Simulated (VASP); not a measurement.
Set up this calculation in VASP 6.6.1, as the native input.

* Task: single point
* Functional: r2SCAN
* Potentials or basis: VASP PAW PBE potentials, release 64 (S, W_sv, Se)
* Cutoff: 440 eV
* k mesh: 12 × 12 × 1
* Occupations: gaussian, width 0.04 eV
* Spin: no spin polarisation
* Dipole correction: yes
* Further INCAR settings: ALGO = Normal; EDIFF = 1e-06; NBANDS = 20

The system is WSeS, a slab with vacuum.

```xyz
3
Lattice="3.2800 0.0000 0.0000 -1.6400 2.8405 0.0000 0.0000 0.0000 24.9600" Properties=species:S:1:pos:R:3 pbc="T T T"
S     0.0000    0.0000   14.3548
W     0.0000    1.8937   15.8700
Se    0.0000    0.0000   17.5526
```

The input as run:

POSCAR

```
WSeS
1.0
    3.2799506732      0.0000000000      0.0000000000
   -1.6399753366      2.8405206061      0.0000000000
    0.0000000000      0.0000000000     24.9600000000
S W Se
1 1 1
Direct
    0.0000000000      0.0000000000      0.5751120533
    0.3333333333      0.6666666667      0.6358182586
    0.0000000000      0.0000000000      0.7032310585
```

INCAR.step1

```
SYSTEM = WSeS
PREC = Accurate
ENCUT = 440
ISMEAR = 0
SIGMA = 0.04
LREAL = .False.
LASPH = .True.
NELM = 120
LDIPOL = .True.
IDIPOL = 3
DIPOL = 0.5 0.5 0.638
NBANDS = 20
GGA = PE
ALGO = Normal
EDIFF = 1E-5
LWAVE = .True.
LCHARG = .False.
GGA_COMPAT = .False.
NELMDL = -8
```

INCAR.step2

```
SYSTEM = WSeS
PREC = Accurate
ENCUT = 440
EDIFF = 1E-6
ISMEAR = 0
SIGMA = 0.04
LREAL = .False.
LASPH = .True.
NELM = 120
ALGO = Normal
ISIF = 2
LWAVE = .False.
LCHARG = .False.
LDIPOL = .True.
IDIPOL = 3
DIPOL = 0.5 0.5 0.638
METAGGA = R2SCAN
LMIXTAU = .True.
NBANDS = 20
ISTART = 1
GGA_COMPAT = .False.
```

KPOINTS

```
regular mesh
0
Gamma
  12 12 1
  0 0 0
```

Potentials or basis: VASP PAW PBE potentials, release 64 (S, W_sv, Se).

Launch:

```bash
$ cat potpaw_PBE.64/S/POTCAR potpaw_PBE.64/W_sv/POTCAR potpaw_PBE.64/Se/POTCAR > POTCAR
$ cp INCAR.step1 INCAR
$ mpirun -np 1 vasp_std > vasp.out
$ cp INCAR.step2 INCAR
$ mpirun -np 1 vasp_std > vasp.out
```

Results of the run:

```json
{
 "Largest force": "0.048 eV/Å",
 "Band gap on the k mesh": "1.55 eV (least direct gap 1.67 eV)"
}
```

Caveat: the PAW data sets were made with another functional, which shifts forces and pressure a little; spin-orbit coupling is left out, which moves the levels of the heavy elements.

Run time: 7.2 min on 1 thread of Intel Xeon 8481C, with other jobs on the host, peak memory 0.39 GiB.
